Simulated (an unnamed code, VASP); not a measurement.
# Ga in VASP and in the unnamed code

The input INCAR:

```
SYSTEM = Ga
PREC = Accurate
ENCUT = 520
EDIFF = 1E-8
ISMEAR = -1
SIGMA = 0.08
LREAL = .False.
LASPH = .True.
NELM = 60
ALGO = Normal
ISIF = 2
LWAVE = .False.
LCHARG = .False.
LEFG = .True.
NBANDS = 20
```

Contents of KPOINTS:

```
regular mesh
0
Gamma
  12 12 10
  0 0 0
```

The input POSCAR:

```
Ga
1.0
    1.4690811355     -4.1184929765      0.0000000000
    1.4690811355      4.1184929765      0.0000000000
    0.0000000000      0.0000000000      3.2117153101
Ga
2
Direct
    0.8670000000      0.1330000000      0.2500000000
    0.1330000000      0.8670000000      0.7500000000
```

Input for the unnamed code:

```yaml
crystal:
  lattice:
    - [1.4690811355, -4.1184929765, 0.0]
    - [1.4690811355, 4.1184929765, 0.0]
    - [0.0, 0.0, 3.2117153101]
  atoms:
    - { symbol: Ga, position: [0.867, 0.133, 0.25] }
    - { symbol: Ga, position: [0.133, 0.867, 0.75] }
kpoints:
  mp_grid: { grid: [12, 12, 10] }
scf:
  occupations: { method: fermi_dirac, width: 0.08 }
hamiltonian:
  xc: lda
  pseudopotentials: { kind: all_electron, datasets: crystal }
output:
  forces: true
  stress: true
  eigenvalues: true
  efg: { contact_densities: true }
```

Change from the starting cell: volume scaled by 1.04, crystal datasets.

Alike in both runs: task electric field gradients; functional LDA; k mesh 12 × 12 × 10; occupations fermi-dirac, width 0.08 eV; no spin polarisation.

|  | VASP | unnamed code |
| --- | --- | --- |
| version | VASP 6.6.1 | unnamed code |
| potentials or method | VASP PAW LDA potentials, release 64 (Ga_d), cutoff 520 eV | all-electron PAW with datasets made for the crystal, scalar-relativistic |

|  | VASP | unnamed code | unnamed code less VASP |
| --- | --- | --- | --- |
| pressure (GPa) | -5.3 | -5.3 | -0.03 |
| traceless stress, the component that is largest in VASP (GPa) | -1.74 | -1.74 | +0.008 |
| rms of the force components (eV/Å) | 0.092 | 0.090 | -0.0020 |
| size of Vzz on the site where it differs most (V/Å²) | 26.5 | 27.3 | +0.79 |

LDA's correlation is that of Perdew and Zunger in VASP and of Perdew and Wang (1992) in the unnamed code. Atom by atom the forces differ by 0.002 eV/Å (rms over components). The unnamed code ran all-electron here, and VASP with PAW potentials. The unnamed code's warnings: printed levels off.

Run times:

|  | VASP | unnamed code |
| --- | --- | --- |
| wall time | not given | 38 s |
| run on | 1 core | 1 thread |
| processor | Intel Xeon Platinum 8488C (Sapphire Rapids) | Intel Xeon Platinum 8488C (Sapphire Rapids) |
| launch command | `mpirun -np 1 vasp_std > vasp.out` | `dft run input.yaml --threads 1 --pin off --max-ram 3072MiB --backend cpu --events-out ev --progress --plain --runs-dir out` |

Each time is that of a single run on a shared host, so it is rough. A time includes anything else that the run computed. The unnamed code was a development build. These times show the scale of the cost.
